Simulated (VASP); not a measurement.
## WS2: single point with r2SCAN

Crystal: WS2.

```xyz
6
Lattice="3.1699 0.0000 0.0000 -1.5850 2.7453 0.0000 0.0000 0.0000 12.4911" Properties=species:S:1:pos:R:3 pbc="T T T"
W     0.0000    1.8302    3.1228
W     1.5850    0.9151    9.3683
S     1.5850    0.9151    4.6855
S     1.5850    0.9151    1.5600
S     0.0000    1.8302   10.9310
S     0.0000    1.8302    7.8056
```

```
Program                : VASP 6.6.1
Task                   : single point
Functional             : r2SCAN
Potentials or basis    : VASP PAW PBE potentials, release 64 (W_sv, S)
Cutoff                 : 520 eV
k mesh                 : 12 × 12 × 2
Occupations            : gaussian, width 0.01 eV
Spin                   : no spin polarisation
Dipole correction      : no
Further INCAR settings : ALGO = Normal; EDIFF = 1e-06; NBANDS = 35
```

| Quantity | Value |
| --- | --- |
| Pressure | 1.4 GPa |
| Largest force | 0.030 eV/Å |
| Band gap on the k mesh | 1.17 eV (least direct gap 1.90 eV) |

Forces in eV/Å, atoms in the order of the input:
```
W    0.000  0.000  0.000
W    0.000  0.000  0.000
S    0.000  0.000 -0.030
S    0.000  0.000  0.030
S    0.000  0.000 -0.030
S    0.000  0.000  0.030
```

Stress tensor (GPa, compression positive):
```
1.53 0.00 0.00
0.00 1.53 0.00
0.00 0.00 1.26
```

Levels at points of the mesh, in eV from the valence-band top:
```
           k point  band 24  band 25  band 26  band 27  band 28  band 29
(0.00, 0.00, 0.00)    -1.72    -1.14     0.00     2.44     2.44     2.45
(0.50, 0.00, 0.00)    -1.98    -1.75    -1.59     2.39     2.43     2.73
(0.00, 0.00, 0.50)    -2.40    -0.33    -0.33     2.44     2.44     2.44
(0.50, 0.00, 0.50)    -2.06    -1.66    -1.66     2.41     2.41     2.87
```

Wall time 3.9 min on 1 thread of Intel(R) Xeon(R) Platinum 8488C (Sapphire Rapids), with other jobs on the host, peak memory 0.3 GiB.

Caveat: the PAW data sets were made with another functional, which shifts forces and pressure a little; spin-orbit coupling is left out, which moves the levels of the heavy elements. A k mesh can miss the band edges.
